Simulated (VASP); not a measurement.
# WS2 in VASP: further runs

Runs on WS2. Level: r2SCAN. Tasks: single point.

Program: VASP 6.6.1. These are calculated values, not measurements. Logs are shortened: lines on timing, memory, paths and dates and some standing lists are left out, and cuts for length are marked.

**1. The cell of the first run**

The cell holds a slab with vacuum, 3 atoms: a = 2.704 Å, b = 3.069 Å, c = 16.951 Å, α = 90.00°, β = 90.00°, γ = 116.14°.

**2. Single point, r2SCAN (strain -0.1500 x Voigt [1, 0, 0, 0, 0, 0])**

The input, POSCAR:

```
WS2
1.0
    2.7039310742      0.0000000000      0.0000000000
   -1.3519655371      2.7549094121      0.0000000000
    0.0000000000      0.0000000000     16.9507399585
W S
1 2
Direct
    0.3333333333      0.6666666667      0.0000000000
    0.6666666667      0.3333333333      0.9080224901
    0.6666666667      0.3333333333      0.0919775099
```

The input, INCAR.step1:

```
PREC = Accurate
ENCUT = 550
ISMEAR = 0
SIGMA = 0.05
LREAL = False
LASPH = True
NELM = 120
NBANDS = 20
GGA = PE
ALGO = Normal
EDIFF = 1E-5
LWAVE = True
LCHARG = False
GGA_COMPAT = False
```

The input, INCAR.step2:

```
PREC = Accurate
ENCUT = 550
EDIFF = 1E-6
ISMEAR = 0
SIGMA = 0.05
LREAL = False
LASPH = True
NELM = 120
ALGO = Normal
ISIF = 2
LWAVE = False
LCHARG = False
METAGGA = R2SCAN
LMIXTAU = True
NBANDS = 20
ISTART = 1
GGA_COMPAT = False
```

The input, KPOINTS:

```
regular mesh
0
Gamma
  12 12 2
```

Potentials or basis: VASP PAW PBE potentials, release 64 (W_sv, S).

Run with:

```sh
$ cat potpaw_PBE.64/W_sv/POTCAR potpaw_PBE.64/S/POTCAR > POTCAR
$ cp INCAR.step1 INCAR
$ mpirun -np 1 vasp_std > vasp.out
$ cp INCAR.step2 INCAR
$ mpirun -np 1 vasp_std > vasp.out
```

OUTCAR:

```text
PREC = Accurate
   ENCUT = 550
   EDIFF = 1E-6
   ISMEAR = 0
   LREAL = False
   LASPH = True
   NELM = 120
   ISIF = 2
   METAGGA = R2SCAN
   ISTART = 1

 ion  position               nearest neighbor table
   1  0.333  0.667  0.000-   2 2.26   3 2.26   2 2.26   3 2.26   2 2.41   3 2.41
   2  0.667  0.333  0.908-   1 2.26   1 2.26   1 2.41
   3  0.667  0.333  0.092-   1 2.26   1 2.26   1 2.41

  LATTYP: Found a base centered orthorhombic cell.
 ALAT       =     2.7039310742
 B/A-ratio  =     2.0377068324
 C/A-ratio  =     6.2689245744

  Lattice vectors:

 A1 = (   1.3519655371,  -2.7549094121,   0.0000000000)
 A2 = (   1.3519655371,   2.7549094121,   0.0000000000)
 A3 = (   0.0000000000,   0.0000000000,  16.9507399585)

Analysis of symmetry for initial positions (statically):
=====================================================================
 Subroutine PRICEL returns:
 Original cell was already a primitive cell.

 Routine SETGRP: Setting up the symmetry group for a
 base centered orthorhombic supercell.

 Subroutine GETGRP returns: Found  4 space group operations
 (whereof  4 operations were pure point group operations)
 out of a pool of  8 trial point group operations.

The static configuration has the point symmetry C_2v.

Analysis of symmetry for dynamics (positions and initial velocities):
=====================================================================
 Subroutine PRICEL returns:
 Original cell was already a primitive cell.

 Routine SETGRP: Setting up the symmetry group for a
 base centered orthorhombic supercell.

 Subroutine GETGRP returns: Found  4 space group operations
 (whereof  4 operations were pure point group operations)
 out of a pool of  8 trial point group operations.

The dynamic configuration has the point symmetry C_2v.

 Subroutine INISYM returns: Found  4 space group operations
 (whereof  4 operations are pure point group operations),
 and found     1 'primitive' translations

----------------------------------------------------------------------------------------

                                     Primitive cell

  volume of cell :     126.2675

  direct lattice vectors                    reciprocal lattice vectors
     2.703931074  0.000000000  0.000000000     0.369831912  0.181494171  0.000000000
    -1.351965537  2.754909412  0.000000000     0.000000000  0.362988342  0.000000000
     0.000000000  0.000000000 16.950739959     0.000000000  0.000000000  0.058994475

  length of vectors
     2.703931074  3.068767942 16.950739959     0.411965748  0.362988342  0.058994475

  position of ions in fractional coordinates (direct lattice)
     0.333333333  0.666666667  0.000000000
     0.666666667  0.333333333  0.908022490
     0.666666667  0.333333333  0.091977510

  ion indices of the primitive-cell ions
   primitive index   ion index
                 1           1
                 2           2
                 3           3

----------------------------------------------------------------------------------------

 KPOINTS: regular mesh

Automatic generation of k-mesh.
 Grid dimensions read from file:
 generate k-points for:   12   12    2

 Generating k-lattice:

  Cartesian coordinates                     Fractional coordinates (reciprocal lattice)
     0.030819326  0.015124514  0.000000000     0.083333333  0.000000000  0.000000000
     0.000000000  0.030249029  0.000000000     0.000000000  0.083333333  0.000000000
     0.000000000  0.000000000  0.029497237     0.000000000  0.000000000  0.500000000

  Length of vectors
     0.034330479  0.030249029  0.029497237

  Shift w.r.t. Gamma in fractional coordinates (k-lattice)
     0.000000000  0.000000000  0.000000000

 Subroutine IBZKPT returns following result:
 ===========================================

 Found     86 irreducible k-points:

 Following reciprocal coordinates:
            Coordinates               Weight
  0.000000  0.000000  0.000000      1.000000
  0.083333  0.000000  0.000000      4.000000
  0.166667  0.000000  0.000000      4.000000
  0.250000  0.000000  0.000000      4.000000
  0.333333  0.000000  0.000000      4.000000
  0.416667 -0.000000  0.000000      4.000000
[... 16 lines left out ...]
  0.333333  0.166667  0.000000      4.000000
  0.416667  0.166667  0.000000      4.000000
 [... further k-points ...]
   k-points           NKPTS =     86   k-points in BZ     NKDIM =     86   number of bands    NBANDS=     20
   number of dos      NEDOS =    301   number of ions     NIONS =      3
   total plane-waves  NPLWV =  80640
   dimension x,y,z NGX =    24 NGY =   24 NGZ =  140
   dimension x,y,z NGXF=    48 NGYF=   48 NGZF=  280
   ions per type =               1   2
   NGX,Y,Z   is equivalent  to a cutoff of  14.76, 13.00, 13.73 a.u.
   NGXF,Y,Z  is equivalent  to a cutoff of  29.51, 26.00, 27.46 a.u.
 SYSTEM =  unknown system
   PREC   = accura    normal or accurate (medium, high low for compatibility)
   ISTART =      1    job   : 0-new  1-cont  2-samecut
[... 78 lines left out ...]
      2     -39.8275      2.00000
      3     -39.4705      2.00000
      4     -39.0479      2.00000
      5     -17.0289      2.00000
      6     -15.1752      2.00000
[... 12 lines left out ...]
     19       5.4984      0.00000
     20       6.4600      0.00000

 k-point     3 :       0.1667    0.0000    0.0000
  band No.  band energies     occupation
      1     -75.8741      2.00000
      2     -39.7853      2.00000
      3     -39.5087      2.00000
      4     -39.2728      2.00000
      5     -16.5029      2.00000
      6     -14.9480      2.00000
[... 12 lines left out ...]
     19       6.0560      0.00000
     20       6.9546      0.00000

 k-point     4 :       0.2500    0.0000    0.0000
  band No.  band energies     occupation
      1     -75.8491      2.00000
      2     -39.7272      2.00000
      3     -39.6569      2.00000
      4     -39.4719      2.00000
      5     -15.7123      2.00000
      6     -14.6035      2.00000
[... 12 lines left out ...]
     19       6.8444      0.00000
     20       7.5594      0.00000

 k-point     5 :       0.3333    0.0000    0.0000
  band No.  band energies     occupation
      1     -75.8241      2.00000
      2     -39.9335      2.00000
      3     -39.6685      2.00000
      4     -39.5300      2.00000
      5     -14.7817      2.00000
      6     -14.2044      2.00000
[... 12 lines left out ...]
     19       7.4145      0.00000
     20       8.0715      0.00000

 k-point     6 :       0.4167   -0.0000    0.0000
  band No.  band energies     occupation
      1     -75.8057      2.00000
      2     -40.1429      2.00000
      3     -39.6252      2.00000
      4     -39.5583      2.00000
      5     -13.9312      2.00000
      6     -13.8614      2.00000
[... 12 lines left out ...]
     19       7.5674      0.00000
     20       8.3598      0.00000

 k-point     7 :       0.5000    0.0000    0.0000
  band No.  band energies     occupation
      1     -75.7989      2.00000
      2     -40.2189      2.00000
      3     -39.6092      2.00000
      4     -39.5679      2.00000
      5     -13.7207      2.00000
      6     -13.5533      2.00000
[... 12 lines left out ...]
     19       7.7462      0.00000
     20       8.7892      0.00000
[... 277 lines left out ...]
 k-point    20 :       0.0833    0.1667    0.0000
  band No.  band energies     occupation
      1     -75.8807      2.00000
      2     -39.7883      2.00000
      3     -39.6836      2.00000
      4     -39.0742      2.00000
      5     -16.2900      2.00000
      6     -14.9806      2.00000
[... 12 lines left out ...]
     19       6.3414      0.00000
     20       7.3347      0.00000

 k-point    21 :       0.1667    0.1667    0.0000
  band No.  band energies     occupation
      1     -75.8614      2.00000
      2     -39.7467      2.00000
      3     -39.7421      2.00000
      4     -39.2945      2.00000
      5     -15.6128      2.00000
      6     -14.7031      2.00000
[... 12 lines left out ...]
     19       7.1635      0.00000
     20       8.0228      0.00000

 k-point    22 :       0.2500    0.1667    0.0000
  band No.  band energies     occupation
      1     -75.8375      2.00000
      2     -39.8179      2.00000
      3     -39.6876      2.00000
      4     -39.5450      2.00000
      5     -14.7742      2.00000
      6     -14.3242      2.00000
[... 12 lines left out ...]
     19       8.0682      0.00000
     20       8.5041      0.00000

 k-point    23 :       0.3333    0.1667    0.0000
  band No.  band energies     occupation
      1     -75.8156      2.00000
      2     -39.9749      2.00000
      3     -39.6597      2.00000
      4     -39.6393      2.00000
      5     -13.9496      2.00000
      6     -13.9312      2.00000
[... 12 lines left out ...]
     19       8.4348      0.00000
     20       8.8810      0.00000

 k-point    24 :       0.4167    0.1667    0.0000
  band No.  band energies     occupation
      1     -75.8014      2.00000
      2     -40.1376      2.00000
      3     -39.6510      2.00000
      4     -39.6106      2.00000
      5     -13.6741      2.00000
      6     -13.4281      2.00000
[... 12 lines left out ...]
     19       9.0353      0.00000
     20       9.4995      0.00000

 [... further k-points ...]
[... 5 lines left out ...]
  --------------------------------------------------------------------------------------
  -------------------------------------------------------------------------------------
  Total       23.7165354      5.2531469      7.1575904      0.0000000      0.0000000      0.0000000
  in kB      300.9332865     66.6558888     90.8209040      0.0000000      0.0000000      0.0000000
  external PRESSURE =     152.8033598 kB  Pullay stress =       0.0000000 kB

 VOLUME and BASIS-vectors are now :
 -----------------------------------------------------------------------------
  energy-cutoff  :      550.00
  volume of cell :      126.27
      direct lattice vectors                 reciprocal lattice vectors
     2.703931074  0.000000000  0.000000000     0.369831912  0.181494171  0.000000000
    -1.351965537  2.754909412  0.000000000     0.000000000  0.362988342  0.000000000
     0.000000000  0.000000000 16.950739959     0.000000000  0.000000000  0.058994475

 POSITION                                       TOTAL-FORCE (eV/Angst)
 -----------------------------------------------------------------------------------
     -0.00000      1.83661      0.00000         0.000000      1.704682      0.000000
      1.35197      0.91830     15.39165        -0.000000     -0.852341     -2.307581
      1.35197      0.91830      1.55909        -0.000000     -0.852341      2.307581
 -----------------------------------------------------------------------------------
    total drift:                               -0.000000     -0.000382      0.000000

  FREE ENERGIE OF THE ION-ELECTRON SYSTEM (eV)
  ---------------------------------------------------
  free  energy   TOTEN  =       -68.3221798048 eV

  energy  without entropy=      -68.3221798048  energy(sigma->0) =      -68.32217980
```

Run time: 20 min. Hardware: 1 thread of Oxide Virtual Turin-like, shared host; peak memory 0.4 GiB.

What came out:

```yaml
Free_energy: -68.3222 eV
Largest_force: 2.460 eV/Å
Band_gap_on_the_k_mesh: 1.23 eV (least direct gap 2.40 eV)
```

Forces in eV/Å, atoms in the order of the input:
```
W    0.000  1.705  0.000
S    0.000 -0.852 -2.308
S    0.000 -0.852  2.308
```

Caveat: the cell differs from its parent crystal (strain -0.1500 x Voigt [1, 0, 0, 0, 0, 0]); there is no dipole correction, which matters where the two faces differ; the PAW data sets were made with another functional, which shifts forces and pressure a little; spin-orbit coupling is left out, which moves the levels of the heavy elements.

**3. Single point, r2SCAN (strain -0.1125 x Voigt [1, 0, 0, 0, 0, 0])**

The input, POSCAR:

```
WS2
1.0
    2.8232221510      0.0000000000      0.0000000000
   -1.4116110755      2.7549094121      0.0000000000
    0.0000000000      0.0000000000     16.9507399585
W S
1 2
Direct
    0.3333333333      0.6666666667      0.0000000000
    0.6666666667      0.3333333333      0.9080224901
    0.6666666667      0.3333333333      0.0919775099
```

The input, INCAR.step1:

```
PREC     = Accurate       # precision mode
ENCUT    = 550            # plane-wave cutoff, eV
ISMEAR   = 0              # smearing method
SIGMA    = 0.05           # smearing width, eV
LREAL    = False          # projectors in reciprocal space
LASPH    = True           # aspherical terms in the spheres
NELM     = 120            # most SCF steps
NBANDS   = 20             # bands
GGA      = PE             # functional
ALGO     = Normal         # electronic algorithm
EDIFF    = 1E-5           # SCF threshold, eV
LWAVE    = True           # write WAVECAR
LCHARG   = False          # write CHGCAR
GGA_COMPAT= False
```

The input, INCAR.step2:

```
PREC     = Accurate       # precision mode
ENCUT    = 550            # plane-wave cutoff, eV
EDIFF    = 1E-6           # SCF threshold, eV
ISMEAR   = 0              # smearing method
SIGMA    = 0.05           # smearing width, eV
LREAL    = False          # projectors in reciprocal space
LASPH    = True           # aspherical terms in the spheres
NELM     = 120            # most SCF steps
ALGO     = Normal         # electronic algorithm
ISIF     = 2              # what is computed and relaxed
LWAVE    = False          # write WAVECAR
LCHARG   = False          # write CHGCAR
METAGGA  = R2SCAN         # meta-GGA
LMIXTAU  = True         
NBANDS   = 20             # bands
ISTART   = 1            
GGA_COMPAT= False
```

KPOINTS is that of step 2.

Potentials or basis: VASP PAW PBE potentials, release 64 (W_sv, S).

Run with:

```sh
$ cat potpaw_PBE.64/W_sv/POTCAR potpaw_PBE.64/S/POTCAR > POTCAR
$ cp INCAR.step1 INCAR
$ mpirun -np 1 vasp_std > vasp.out
$ cp INCAR.step2 INCAR
$ mpirun -np 1 vasp_std > vasp.out
```

Wall time 22 min (1 thread of Oxide Virtual Turin-like, shared host); peak memory 0.42 GiB.

Results (log left out):

| Property | Result |
| --- | --- |
| Free energy | -69.1717 eV |
| Largest force | 1.713 eV/Å |
| Band gap on the k mesh | 2.02 eV (least direct gap 2.62 eV) |

Forces on the atoms (eV/Å):
```
W    0.000  1.131  0.000
S    0.000 -0.565 -1.617
S    0.000 -0.565  1.617
```

Levels at points of the mesh, in eV from the valence-band top:
```csv
k point,band 9,band 10,band 11,band 12,band 13,band 14,band 15,band 16,band 17,band 18
"(0.00, 0.00, 0.00)",-2.99,-2.00,-1.92,-1.01,-0.75,2.85,3.02,4.38,4.51,5.48
"(0.50, 0.00, 0.00)",-5.13,-4.36,-2.50,-1.57,-0.93,3.28,4.16,4.28,5.32,7.15
"(0.00, 0.50, 0.00)",-5.44,-3.06,-2.66,-1.70,-0.02,3.89,3.90,4.88,5.64,6.16
"(0.00, 0.00, 0.50)",-2.99,-2.00,-1.92,-1.01,-0.75,2.85,3.02,4.38,4.51,5.49
"(0.50, 0.00, 0.50)",-5.13,-4.36,-2.50,-1.57,-0.93,3.28,4.16,4.28,5.32,7.15
"(0.00, 0.50, 0.50)",-5.44,-3.06,-2.66,-1.70,-0.02,3.89,3.90,4.88,5.64,6.16
```

Caveat: the cell differs from its parent crystal (strain -0.1125 x Voigt [1, 0, 0, 0, 0, 0]); there is no dipole correction, which matters where the two faces differ; the PAW data sets were made with another functional, which shifts forces and pressure a little; spin-orbit coupling is left out, which moves the levels of the heavy elements.

**4. Single point, r2SCAN (strain -0.0750 x Voigt [1, 0, 0, 0, 0, 0])**

The input, POSCAR:

```
WS2
1.0
    2.9425132278      0.0000000000      0.0000000000
   -1.4712566139      2.7549094121      0.0000000000
    0.0000000000      0.0000000000     16.9507399585
W S
1 2
Direct
    0.3333333333      0.6666666667      0.0000000000
    0.6666666667      0.3333333333      0.9080224901
    0.6666666667      0.3333333333      0.0919775099
```

The input, INCAR.step1:

```
  PREC = Accurate
  ENCUT = 550
  ISMEAR = 0
  SIGMA = 0.05
  LREAL = F
  LASPH = T
  NELM = 120
  NBANDS = 20
  GGA = PE
  ALGO = Normal
  EDIFF = 1E-5
  LWAVE = T
  LCHARG = F
  GGA_COMPAT = F
```

The input, INCAR.step2:

```
  PREC = Accurate
  ENCUT = 550
  EDIFF = 1E-6
  ISMEAR = 0
  SIGMA = 0.05
  LREAL = F
  LASPH = T
  NELM = 120
  ALGO = Normal
  ISIF = 2
  LWAVE = F
  LCHARG = T
  METAGGA = R2SCAN
  LMIXTAU = T
  LELF = T
  LVHAR = T
  NBANDS = 20
  ISTART = 1
  GGA_COMPAT = F
```

The input, KPOINTS:

```
Automatic mesh
0
Gamma
  12 12 2
```

Run with:

```sh
$ cat potpaw_PBE.64/W_sv/POTCAR potpaw_PBE.64/S/POTCAR > POTCAR
$ cp INCAR.step1 INCAR
$ mpirun -np 1 vasp_std > vasp.out
$ cp INCAR.step2 INCAR
$ mpirun -np 1 vasp_std > vasp.out
```

Run time: 28 min. Hardware: 1 thread of Oxide Virtual Turin-like, shared host; peak memory 0.42 GiB.

The run converged. Its results:

- Free energy: -69.6907 eV
- Largest force: 1.063 eV/Å
- Band gap on the k mesh: 2.13 eV (least direct gap 2.38 eV)

Forces on the atoms (eV/Å):
```
W    0.000  0.658  0.000
S    0.000 -0.329 -1.011
S    0.000 -0.329  1.011
```

Levels at points of the mesh, in eV from the valence-band top:
```
           k point  band 9  band 10  band 11  band 12  band 13  band 14  band 15  band 16  band 17  band 18
(0.00, 0.00, 0.00)   -2.67    -2.43    -1.82    -1.34    -0.41     2.98     3.14     3.88     4.02     5.62
(0.50, 0.00, 0.00)   -4.93    -4.08    -2.42    -1.50    -0.96     3.29     4.04     4.40     5.27     6.36
(0.00, 0.50, 0.00)   -5.13    -3.06    -2.74    -1.40    -0.56     3.55     3.83     4.75     5.62     5.72
(0.00, 0.00, 0.50)   -2.67    -2.43    -1.82    -1.34    -0.41     2.98     3.14     3.88     4.02     5.66
(0.50, 0.00, 0.50)   -4.93    -4.08    -2.42    -1.50    -0.96     3.29     4.04     4.40     5.27     6.36
(0.00, 0.50, 0.50)   -5.13    -3.06    -2.74    -1.40    -0.56     3.55     3.83     4.75     5.62     5.72
```

Caveat: the cell differs from its parent crystal (strain -0.0750 x Voigt [1, 0, 0, 0, 0, 0]); there is no dipole correction, which matters where the two faces differ; the PAW data sets were made with another functional, which shifts forces and pressure a little; spin-orbit coupling is left out, which moves the levels of the heavy elements.

**5. Overview**

| cell | gap on the mesh (eV) | largest force (eV/Å) |
| --- | --- | --- |
| a = 2.704, b = 3.069, c = 16.951 Å, angles 90.0, 90.0, 116.1°, 3 atoms | 1.23 | 2.46 |
| a = 2.823, b = 3.096, c = 16.951 Å, angles 90.0, 90.0, 117.1°, 3 atoms | 2.02 | 1.71 |
| a = 2.943, b = 3.123, c = 16.951 Å, angles 90.0, 90.0, 118.1°, 3 atoms | 2.13 | 1.06 |

Alike in all rows: task single point; level r2SCAN; potentials or basis VASP PAW PBE potentials, release 64 (W_sv, S); no spin polarisation; k mesh 12 × 12 × 2; cutoff (eV) 550; smearing gaussian 0.05 eV.

Caveats: there is no dipole correction, which matters where the two faces differ; the PAW data sets were made with another functional, which shifts forces and pressure a little; spin-orbit coupling is left out, which moves the levels of the heavy elements.

Total energies depend on the potentials used, so only differences within one code and one set of settings carry meaning.
